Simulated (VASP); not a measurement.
# NiO (Fm-3m) in VASP: notebook

NiO is run at these levels: r2SCAN0, r2SCAN; tasks: single point.

All numbers are computed with VASP 6.6.1; they aren't measurements. Logs are shortened: lines on timing, memory, paths and dates and some standing lists are left out, and cuts for length are marked.

## 1. The cell of the first run

It takes space group Fm-3m (No. 225, cubic). The conventional cell has a = 4.183 Å, b = 4.183 Å, c = 4.183 Å, α = 90.00°, β = 90.00°, γ = 90.00°. Ni (site symmetry m-3m) has 6 O at 2.09 Å within 2.8 Å. Within 2.8 Å of O (site symmetry m-3m) lie 6 Ni at 2.09 Å.

## 2. Single point, r2SCAN0, collinear spin, ferromagnetic start

Input file POSCAR:

```
NiO
1.0
    0.0000000000      2.0913095100      2.0913095100
    2.0913095100      0.0000000000      2.0913095100
    2.0913095100      2.0913095100      0.0000000000
Ni O
1 1
Direct
    0.0000000000      0.0000000000      0.0000000000
    0.5000000000      0.5000000000      0.5000000000
```

Input file INCAR.step1:

```
SYSTEM = NiO
ALGO = Normal
EDIFF = 1E-5
ENCUT = 580
GGA = PE
GGA_COMPAT = .FALSE.
ISIF = 2
ISMEAR = -1
ISPIN = 2
LASPH = .TRUE.
LMAXMIX = 4
LORBIT = 11
LREAL = .FALSE.
LWAVE = .TRUE.
MAGMOM = 1 0
NBANDS = 23
NELM = 200
PREC = Accurate
SIGMA = 0.05
```

Input file INCAR.step2:

```
SYSTEM = NiO
AEXX = 0.25
ALGO = Normal
EDIFF = 1E-6
ENCUT = 580
GGA_COMPAT = .FALSE.
ISIF = 2
ISMEAR = -1
ISPIN = 2
ISTART = 1
LASPH = .TRUE.
LCHARG = .TRUE.
LELF = .TRUE.
LHFCALC = .TRUE.
LMAXMIX = 4
LMIXTAU = .TRUE.
LORBIT = 11
LREAL = .FALSE.
LVHAR = .TRUE.
LWAVE = .FALSE.
MAGMOM = 1 0
METAGGA = R2SCAN
NBANDS = 23
NELM = 200
PREC = Accurate
PRECFOCK = Normal
SIGMA = 0.05
```

Input file KPOINTS:

```
k-points
0
G
  6 6 6
  0 0 0
```

Potentials or basis: VASP PAW PBE potentials, release 64 (Ni_sv_GW, O).

Launch:

```console
cat potpaw_PBE.64/Ni_sv_GW/POTCAR potpaw_PBE.64/O/POTCAR > POTCAR
cp INCAR.step1 INCAR
mpirun -np 1 vasp_std > vasp.out
cp INCAR.step2 INCAR
mpirun -np 1 vasp_std > vasp.out
```

OUTCAR:

```text
SYSTEM = NiO
   AEXX = 0.25
   EDIFF = 1E-6
   ENCUT = 580
   ISIF = 2
   ISMEAR = -1
   ISPIN = 2
   ISTART = 1
   LASPH = .TRUE.
   LHFCALC = .TRUE.
   LORBIT = 11
   LREAL = .FALSE.
   METAGGA = R2SCAN
   NELM = 200
   PREC = Accurate
   PRECFOCK = Normal

 ion  position               nearest neighbor table
   1  0.000  0.000  0.000-   2 2.09   2 2.09   2 2.09   2 2.09   2 2.09   2 2.09
   2  0.500  0.500  0.500-   1 2.09   1 2.09   1 2.09   1 2.09   1 2.09   1 2.09

  LATTYP: Found a face centered cubic cell.
 ALAT       =     4.1826190200

  Lattice vectors:

 A1 = (   0.0000000000,   2.0913095100,   2.0913095100)
 A2 = (   2.0913095100,   0.0000000000,   2.0913095100)
 A3 = (   2.0913095100,   2.0913095100,   0.0000000000)

Analysis of symmetry for initial positions (statically):
=====================================================================
 Subroutine PRICEL returns:
 Original cell was already a primitive cell.

 Routine SETGRP: Setting up the symmetry group for a
 face centered cubic supercell.

 Subroutine GETGRP returns: Found 48 space group operations
 (whereof 48 operations were pure point group operations)
 out of a pool of 48 trial point group operations.

The static configuration has the point symmetry O_h .

Analysis of symmetry for dynamics (positions and initial velocities):
=====================================================================
 Subroutine PRICEL returns:
 Original cell was already a primitive cell.

 Routine SETGRP: Setting up the symmetry group for a
 face centered cubic supercell.

 Subroutine GETGRP returns: Found 48 space group operations
 (whereof 48 operations were pure point group operations)
 out of a pool of 48 trial point group operations.

The dynamic configuration has the point symmetry O_h .

Analysis of structural, dynamic, and magnetic symmetry:
=====================================================================
 Subroutine PRICEL returns:
 Original cell was already a primitive cell.

 Routine SETGRP: Setting up the symmetry group for a
 face centered cubic supercell.

 Subroutine GETGRP returns: Found 48 space group operations
 (whereof 48 operations were pure point group operations)
 out of a pool of 48 trial point group operations.

The overall configuration has the point symmetry O_h .

[... 115 lines left out ...]
   LHFCALC =     T    Hartree Fock is set to
   PRECFOCK=normal    Normal, Fast or Accurate (Low or Medium for compatibility)
   ENCUT4O =  -1.0   cutoff for four orbital integrals eV
   NKREDX  =     1    reduce k-point grid by
   NKREDY  =     1    reduce k-point grid by
   NKREDZ  =     1    reduce k-point grid by
   AEXX    =    0.2500 exact exchange contribution
   HFSCREEN=    0.0000 screening length (either q_TF or 0.3 A-1)
   HFSCREENC=   0.0000 screening length for correlation (either q_TF or 0.3 A-1)
   ENCUTFOCK=  -1.0 apply spherical cutoff to Coloumb kernel
   IVDW    =     0    specifies the selected vdW correction
   LEPSILON=     F    determine dielectric tensor
   LRPA    =     F    only Hartree local field effects (RPA)
 spin polarized calculation
  energy-cutoff  :      580.00
  volume of cell :       18.29
 maximum number of plane-waves:       589
  NGX = 18; NGY = 18; NGZ = 18

 number of electron      24.0000014 magnetization       1.9999256

 Free energy of the ion-electron system (eV)
  ---------------------------------------------------
  ext. energy  EPLUGINS =         0.00000000
  ---------------------------------------------------
  free energy    TOTEN  =       -22.94433658 eV

  energy without entropy =      -22.94433658  energy(sigma->0) =      -22.94433658

 E-fermi :   5.9945     XC(G=0): -10.6885

 val. band max:        4.6655097184   @ k =   0.5000   0.0000   0.0000
 cond. band min:       9.5326582953   @ k =   0.0000   0.0000   0.0000
 fundamental gap:      4.8671485769
 Fermi energy:         5.9944959748

 spin component 1

 k-point     1 :       0.0000    0.0000    0.0000
  band No.  band energies     occupation
      1    -108.4144      1.00000
      2     -66.2736      1.00000
      3     -66.2735      1.00000
      4     -66.2735      1.00000
      5     -17.1071      1.00000
      6      -0.6611      1.00000
[... 405 lines left out ...]
     22      41.5839      0.00000
     23      44.4149      0.00000
 Fermi energy:         5.9944959748

 spin component 2

 k-point     1 :       0.0000    0.0000    0.0000
  band No.  band energies     occupation
      1    -104.6908      1.00000
      2     -62.4299      1.00000
      3     -62.4298      1.00000
      4     -62.4230      1.00000
      5     -16.6041      1.00000
      6       1.6303      1.00000
[... 405 lines left out ...]
     22      41.9586      0.00000
     23      44.9702      0.00000

------------------------ aborting loop because EDIFF is reached ----------------------------------------

  FORCE on cell =-STRESS in cart. coord.  units (eV):
  Direction    XX          YY          ZZ          XY          YZ          ZX
  --------------------------------------------------------------------------------------
  -------------------------------------------------------------------------------------
  Total       -0.5782723     -0.5782723     -0.5782723     -0.0000000      0.0000000     -0.0000000
  in kB      -50.6475052    -50.6475052    -50.6475052     -0.0000000      0.0000000     -0.0000000
  external PRESSURE =     -50.6475052 kB  Pullay stress =       0.0000000 kB

 VOLUME and BASIS-vectors are now :
 -----------------------------------------------------------------------------
  energy-cutoff  :      580.00
  volume of cell :       18.29
      direct lattice vectors                 reciprocal lattice vectors
     0.000000000  2.091309510  2.091309510    -0.239084649  0.239084649  0.239084649
     2.091309510  0.000000000  2.091309510     0.239084649 -0.239084649  0.239084649
     2.091309510  2.091309510  0.000000000     0.239084649  0.239084649 -0.239084649

 POSITION                                       TOTAL-FORCE (eV/Angst)
 -----------------------------------------------------------------------------------
      0.00000      0.00000      0.00000        -0.000000      0.000000      0.000000
      2.09131      2.09131      2.09131         0.000000     -0.000000     -0.000000
 -----------------------------------------------------------------------------------
    total drift:                                0.000000      0.000001      0.000001

  FREE ENERGIE OF THE ION-ELECTRON SYSTEM (eV)
  ---------------------------------------------------
  free  energy   TOTEN  =       -22.9443365784 eV

  energy  without entropy=      -22.9443365784  energy(sigma->0) =      -22.94433658

 total charge

# of ion       s       p       d       f       tot
--------------------------------------------------
    1        2.139   6.222   7.710   0.010  16.081
    2        1.550   3.547   0.000   0.000   5.097
--------------------------------------------------
tot          3.689   9.768   7.710   0.010  21.178

 magnetization (x)

# of ion       s       p       d       f       tot
--------------------------------------------------
    1        0.005   0.005   1.781   0.000   1.792
    2        0.026   0.174   0.000   0.000   0.200
--------------------------------------------------
tot          0.031   0.179   1.781   0.000   1.991
```

OUTCAR.step1:

```text
SYSTEM = NiO
   EDIFF = 1E-5
   ENCUT = 580
   GGA = PE
   ISIF = 2
   ISMEAR = -1
   ISPIN = 2
   LASPH = .TRUE.
[... 1073 lines left out ...]

# of ion       s       p       d       f       tot
--------------------------------------------------
    1        2.153   6.221   7.788   0.009  16.171
    2        1.554   3.423   0.000   0.000   4.977
--------------------------------------------------
tot          3.707   9.644   7.788   0.009  21.148

 magnetization (x)

# of ion       s       p       d       f       tot
--------------------------------------------------
    1        0.008   0.013   1.416   0.001   1.437
    2        0.028   0.232   0.000   0.000   0.260
--------------------------------------------------
tot          0.036   0.245   1.416   0.001   1.697
```

Run time: 88 min. Hardware: 1 thread of Intel Xeon 6975P-C (Granite Rapids), shared host; peak memory 0.19 GiB.

Results:

- Free energy: -22.9443 eV
- Pressure: -5.1 GPa
- Band gap on the k mesh: 4.87 eV (least direct gap 6.01 eV)
- Net moment: 2.00 μB per cell
- Site moments: Ni +1.79; O +0.20 μB
- Valence electrons inside the program's atomic spheres: Ni 16.08; O 5.10

Levels at points of the mesh, in eV from the valence-band top:
Spin up:
| k point | band 11 | band 12 | band 13 | band 14 | band 15 | band 16 |
| --- | --- | --- | --- | --- | --- | --- |
| (0.00, 0.00, 0.00) | -2.23 | -2.23 | -2.23 | 4.87 | 21.40 | 22.47 |
| (0.50, 0.00, 0.00) | -2.59 | 0.00 | 0.00 | 8.96 | 14.24 | 17.76 |
| (0.50, 0.50, 0.00) | -3.72 | -3.24 | -3.24 | 9.67 | 14.79 | 15.28 |
Spin down:
```
           k point  band 9  band 10  band 11  band 12  band 13  band 14
(0.00, 0.00, 0.00)   -1.50    -1.50    -1.50     5.03     5.04     5.44
(0.50, 0.00, 0.00)   -1.73    -1.73    -1.46     7.95     7.96     9.29
(0.50, 0.50, 0.00)   -3.10    -2.04    -2.04     5.65     6.30    10.33
```

Caveat: the k points lie up to 0.43 Å⁻¹ apart; the PAW data sets were made with another functional, which shifts forces and pressure a little; a cell with one magnetic atom can't hold antiferromagnetic order, which such compounds often take.

## 3. Single point, r2SCAN, collinear spin, ferromagnetic start

POSCAR is that of step 2.

Input file INCAR.step1:

```
SYSTEM = NiO
PREC     = Accurate       ! precision mode
ENCUT    = 1480           ! plane-wave cutoff, eV
ISMEAR   = -1             ! smearing method
SIGMA    = 0.05           ! smearing width, eV
LREAL    = .FALSE.        ! projectors in reciprocal space
LASPH    = .TRUE.         ! aspherical terms in the spheres
NELM     = 200            ! most SCF steps
ISPIN    = 2              ! spin polarisation
MAGMOM   = 1 0            ! initial moments
LMAXMIX  = 4              ! l up to which the mixer works
NBANDS   = 23             ! bands
GGA      = PE             ! functional
ALGO     = Normal         ! electronic algorithm
EDIFF    = 1E-5           ! SCF threshold, eV
LWAVE    = .TRUE.         ! write WAVECAR
LCHARG   = .FALSE.        ! write CHGCAR
GGA_COMPAT= .FALSE.
```

Input file INCAR.step2:

```
SYSTEM = NiO
PREC     = Accurate       ! precision mode
ENCUT    = 1480           ! plane-wave cutoff, eV
EDIFF    = 1E-6           ! SCF threshold, eV
ISMEAR   = -1             ! smearing method
SIGMA    = 0.05           ! smearing width, eV
LREAL    = .FALSE.        ! projectors in reciprocal space
LASPH    = .TRUE.         ! aspherical terms in the spheres
NELM     = 200            ! most SCF steps
ALGO     = Normal         ! electronic algorithm
ISIF     = 2              ! what is computed and relaxed
LWAVE    = .FALSE.        ! write WAVECAR
LCHARG   = .FALSE.        ! write CHGCAR
ISPIN    = 2              ! spin polarisation
MAGMOM   = 1 0            ! initial moments
LORBIT   = 11             ! projections on sites
LMAXMIX  = 4              ! l up to which the mixer works
METAGGA  = R2SCAN         ! meta-GGA
LMIXTAU  = .TRUE.       
NBANDS   = 23             ! bands
ISTART   = 1            
GGA_COMPAT= .FALSE.
```

Input file KPOINTS:

```
regular mesh
0
G
  6 6 6
  0 0 0
```

Potentials or basis: VASP PAW PBE potentials, release 64 (Ni_sv_GW, O_h).

Launch:

```console
cat potpaw_PBE.64/Ni_sv_GW/POTCAR potpaw_PBE.64/O_h/POTCAR > POTCAR
cp INCAR.step1 INCAR
mpirun -np 1 vasp_std > vasp.out
cp INCAR.step2 INCAR
mpirun -np 1 vasp_std > vasp.out
```

It took 9.2 min on 1 thread of Intel Xeon Platinum 8259CL at 2.50GHz (Skylake/Cascade Lake), shared host; peak memory 0.37 GiB.

The run converged. Its results:

- Free energy: -21.1331 eV
- Pressure: 0.7 GPa
- Band gap on the k mesh: 0.84 eV (least direct gap 1.91 eV)
- Net moment: 2.00 μB per cell
- Site moments: Ni +1.70; O +0.21 μB
- Valence electrons inside the program's atomic spheres: Ni 16.10; O 3.37

Levels at points of the mesh, in eV from the valence-band top:
Spin up:
| k point | band 11 | band 12 | band 13 | band 14 | band 15 | band 16 |
| --- | --- | --- | --- | --- | --- | --- |
| (0.00, 0.00, 0.00) | -2.80 | -2.80 | -2.80 | 2.12 | 18.71 | 19.60 |
| (0.50, 0.00, 0.00) | -1.80 | 0.00 | 0.00 | 6.28 | 10.86 | 14.80 |
| (0.50, 0.50, 0.00) | -3.11 | -2.14 | -2.14 | 6.74 | 11.57 | 12.74 |
Spin down:
```tsv
k point	band 8	band 9	band 10	band 11	band 12	band 13	band 14	band 15
(0.00, 0.00, 0.00)	-2.18	-2.16	-2.16	-2.16	0.84	0.85	2.69	18.80
(0.50, 0.00, 0.00)	-4.39	-1.22	-1.22	-0.85	3.59	3.59	6.62	11.69
(0.50, 0.50, 0.00)	-3.58	-3.06	-1.16	-1.16	1.31	1.87	7.38	12.21
```

Caveat: the k points lie up to 0.43 Å⁻¹ apart; the PAW data sets were made with another functional, which shifts forces and pressure a little; a cell with one magnetic atom can't hold antiferromagnetic order, which such compounds often take.
